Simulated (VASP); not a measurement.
# Co2O (Pnnm) in VASP: a series of runs, part 2 of 2

VASP 6.6.1. Earlier steps stand in the parts before.

## Step 4: Single point, r2SCAN

File POSCAR:

```
Co2O
1.0
    2.8058730000      0.0000000000      0.0000000000
    0.0000000000      4.5287290000      0.0000000000
    0.0000000000      0.0000000000      4.2717900000
Co O
4 2
Direct
    0.0000000000      0.3250000000      0.2610000000
    0.5000000000      0.1750000000      0.7610000000
    0.0000000000      0.6750000000      0.7390000000
    0.5000000000      0.8250000000      0.2390000000
    0.0000000000      0.0000000000      0.0000000000
    0.5000000000      0.5000000000      0.5000000000
```

File INCAR.step1:

```
PREC = Accurate ; ENCUT = 770
ISMEAR = -1 ; SIGMA = 0.1
LREAL = F ; LASPH = T
NELM = 120 ; NBANDS = 49
ISYM = 0 ; GGA = PE
ALGO = Normal ; EDIFF = 1E-5
LWAVE = T ; LCHARG = F
GGA_COMPAT = F
```

File INCAR.step2:

```
PREC = Accurate ; ENCUT = 770
EDIFF = 1E-6 ; ISMEAR = -1
SIGMA = 0.1 ; LREAL = F
LASPH = T ; NELM = 120
ALGO = Normal ; ISIF = 2
LWAVE = F ; LCHARG = F
METAGGA = R2SCAN ; LMIXTAU = T
NBANDS = 49 ; ISYM = 0
ISTART = 1 ; GGA_COMPAT = F
```

File KPOINTS:

```
regular mesh
0
Gamma
  6 4 4
```

Potentials or basis: VASP PAW PBE potentials, release 64 (Co_sv, O).

On the command line:

```bash
$ cat potpaw_PBE.64/Co_sv/POTCAR potpaw_PBE.64/O/POTCAR > POTCAR
$ cp INCAR.step1 INCAR
$ mpirun -np 1 vasp_std > vasp.out
$ cp INCAR.step2 INCAR
$ mpirun -np 1 vasp_std > vasp.out
```

OUTCAR:

```text
PREC = Accurate
   ENCUT = 770
   EDIFF = 1E-6
   ISMEAR = -1
   LREAL = F
   LASPH = T
   NELM = 120
   ISIF = 2
   METAGGA = R2SCAN
   ISYM = 0
   ISTART = 1

 ion  position               nearest neighbor table
   1  0.000  0.325  0.261-   5 1.85   6 1.91   6 1.91
   2  0.500  0.175  0.761-   6 1.85   5 1.91   5 1.91
   3  0.000  0.675  0.739-   5 1.85   6 1.91   6 1.91
   4  0.500  0.825  0.239-   6 1.85   5 1.91   5 1.91
   5  0.000  0.000  0.000-   1 1.85   3 1.85   2 1.91   4 1.91   2 1.91   4 1.91
   6  0.500  0.500  0.500-   2 1.85   4 1.85   3 1.91   1 1.91   1 1.91   3 1.91

IMPORTANT INFORMATION: All symmetrisations will be switched off!
NOSYMM: (Re-)initialisation of all symmetry stuff for point group C_1.

----------------------------------------------------------------------------------------

                                     Primitive cell

  volume of cell :      54.2818

  direct lattice vectors                    reciprocal lattice vectors
     2.805873000  0.000000000  0.000000000     0.356395318  0.000000000  0.000000000
     0.000000000  4.528729000  0.000000000     0.000000000  0.220812506  0.000000000
[... 145 lines left out ...]
 fundamental gap:      0.0214867507
 Fermi energy:        12.1226703659

 k-point     1 :       0.0000    0.0000    0.0000
  band No.  band energies     occupation
      1     -86.4267      2.00000
      2     -86.4018      2.00000
      3     -86.4000      2.00000
      4     -86.3930      2.00000
      5     -48.8063      2.00000
      6     -48.6708      2.00000
[... 1237 lines left out ...]
     48      19.3241      0.00000
     49      21.7335      0.00000

 [... further k-points ...]

------------------------ aborting loop because EDIFF is reached ----------------------------------------

  FORCE on cell =-STRESS in cart. coord.  units (eV):
  Direction    XX          YY          ZZ          XY          YZ          ZX
  --------------------------------------------------------------------------------------
  -------------------------------------------------------------------------------------
  Total        2.4541704      6.9688093      3.2237014      0.0000035     -0.0002212      0.0000502
  in kB       72.4370996    205.6908281     95.1505179      0.0001020     -0.0065292      0.0014808
  external PRESSURE =     124.4261485 kB  Pullay stress =       0.0000000 kB

 VOLUME and BASIS-vectors are now :
 -----------------------------------------------------------------------------
  energy-cutoff  :      770.00
  volume of cell :       54.28
      direct lattice vectors                 reciprocal lattice vectors
     2.805873000  0.000000000  0.000000000     0.356395318  0.000000000  0.000000000
     0.000000000  4.528729000  0.000000000     0.000000000  0.220812506  0.000000000
     0.000000000  0.000000000  4.271790000     0.000000000  0.000000000  0.234093904

 POSITION                                       TOTAL-FORCE (eV/Angst)
 -----------------------------------------------------------------------------------
      0.00000      1.47184      1.11494        -0.000001     -0.150780     -0.445078
      1.40294      0.79253      3.25083         0.000010      0.150518     -0.445072
      0.00000      3.05689      3.15685         0.000002      0.151183      0.445329
      1.40294      3.73620      1.02096        -0.000011     -0.151114      0.445228
      0.00000      0.00000      0.00000        -0.000004      0.000359     -0.000373
      1.40294      2.26436      2.13590         0.000004     -0.000167     -0.000034
 -----------------------------------------------------------------------------------
    total drift:                               -0.000007     -0.000570      0.000387

  FREE ENERGIE OF THE ION-ELECTRON SYSTEM (eV)
  ---------------------------------------------------
  free  energy   TOTEN  =       -64.0716096429 eV

  energy  without entropy=      -63.8419868579  energy(sigma->0) =      -63.95679825
```

It took 17 min on 1 thread of Intel Xeon Platinum 8259CL at 2.50GHz (Skylake/Cascade Lake), shared host; peak memory 0.33 GiB.

Results:

| Quantity | Value |
| --- | --- |
| Free energy | -64.0716 eV |
| Pressure | 12.4 GPa |
| Largest force | 0.470 eV/Å |
| Band gap on the k mesh | zero (bands 40 and 41 overlap by 0.34 eV) |

Forces in eV/Å, atoms in the order of the input:
```
Co   0.000 -0.151 -0.445
Co   0.000  0.151 -0.445
Co   0.000  0.151  0.445
Co   0.000 -0.151  0.445
O    0.000  0.000  0.000
O    0.000  0.000  0.000
```

Caveat: the k points lie up to 0.37 Å⁻¹ apart; the PAW data sets were made with another functional, which shifts forces and pressure a little; the run has no spin polarisation.

The gap in the log of VASP goes by the Fermi energy; the results here count the filled bands.